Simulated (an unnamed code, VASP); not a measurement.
Two plane-wave programs on InSb

File POSCAR:

```
InSb
1.0
    4.6351943698      0.0000000000      0.0000000000
   -2.3175971849      4.0141960757      0.0000000000
    0.0000000000      0.0000000000     23.5153957985
Sb In
3 3
Direct
    0.0000000000      0.0000000000      0.3189399857
    0.3333333333      0.6666666667      0.4798822206
    0.6666666667      0.3333333333      0.6408244556
    0.3333333333      0.6666666667      0.3591755444
    0.6666666667      0.3333333333      0.5201177794
    0.0000000000      0.0000000000      0.6810600143
```

The input INCAR.step1:

```
ALGO = Normal
DIPOL = 0.5 0.5 0.500
EDIFF = 1E-4
ENCUT = 520
GGA = PE
IDIPOL = 3
ISMEAR = 0
LASPH = True
LCHARG = False
LDIPOL = True
LREAL = False
LWAVE = True
NBANDS = 36
NELM = 60
PREC = Accurate
SIGMA = 0.1
```

INCAR.step2

```
ALGO = Normal
DIPOL = 0.5 0.5 0.500
EDIFF = 1E-7
ENCUT = 520
IDIPOL = 3
ISIF = 2
ISMEAR = 0
ISTART = 1
LASPH = True
LCHARG = False
LDIPOL = True
LMIXTAU = True
LREAL = False
LWAVE = False
METAGGA = R2SCAN
NBANDS = 36
NELM = 60
PREC = Accurate
SIGMA = 0.1
```

Contents of KPOINTS:

```
k-points
0
Gamma
  9 9 1
```

Input for the unnamed code:

```yaml
crystal:
  lattice:
    - [4.6351943698, 0.0, 0.0]
    - [-2.3175971849, 4.0141960757, 0.0]
    - [0.0, 0.0, 23.5153957985]
  atoms:
    - { symbol: Sb, position: [0.0, 0.0, 0.3189399857] }
    - { symbol: In, position: [0.3333333333, 0.6666666667, 0.3591755444] }
    - { symbol: Sb, position: [0.3333333333, 0.6666666667, 0.4798822206] }
    - { symbol: In, position: [0.6666666667, 0.3333333333, 0.5201177794] }
    - { symbol: Sb, position: [0.6666666667, 0.3333333333, 0.6408244556] }
    - { symbol: In, position: [0.0, 0.0, 0.6810600143] }
basis:
  ecutwfc: 500
kpoints:
  mp_grid: { grid: [9, 9, 1] }
hamiltonian:
  xc: r2scan
scf:
  occupations: { method: gaussian, width: 0.1 }
output:
  forces: true
  stress: true
  eigenvalues: true
efield:
  axis: 3
  dipole_correction: true
```

Alike in both runs: task single point; functional r2SCAN; k mesh 9 × 9 × 1; occupations gaussian, width 0.1 eV; no spin polarisation.

|  | VASP | unnamed code |
| --- | --- | --- |
| version | VASP 6.6.1 | unnamed code |
| potentials or method | VASP PAW PBE potentials, release 64 (Sb, In_d) | scalar-relativistic, plane waves, PAW |
| plane-wave cutoff (eV) | 520 | 500 |
| valence electrons in the cell | 54 | 84 |

```csv
,VASP,unnamed code,unnamed code less VASP
gap on the k mesh at the Fermi level (eV),none,none,-
rms of the force components (eV/Å),0.216,0.218,+0.0017
```

VASP's potentials were made for PBE, not for r2SCAN. A gap of «none» marks a metal or a gap that the smearing closes. The functional is the same, so the differences come from potentials, cutoffs and numerics. VASP's potentials hold 54 valence electrons a cell and the unnamed code's 84, so a difference there can come from the potentials and not from the codes.

Spin-orbit coupling is off throughout.
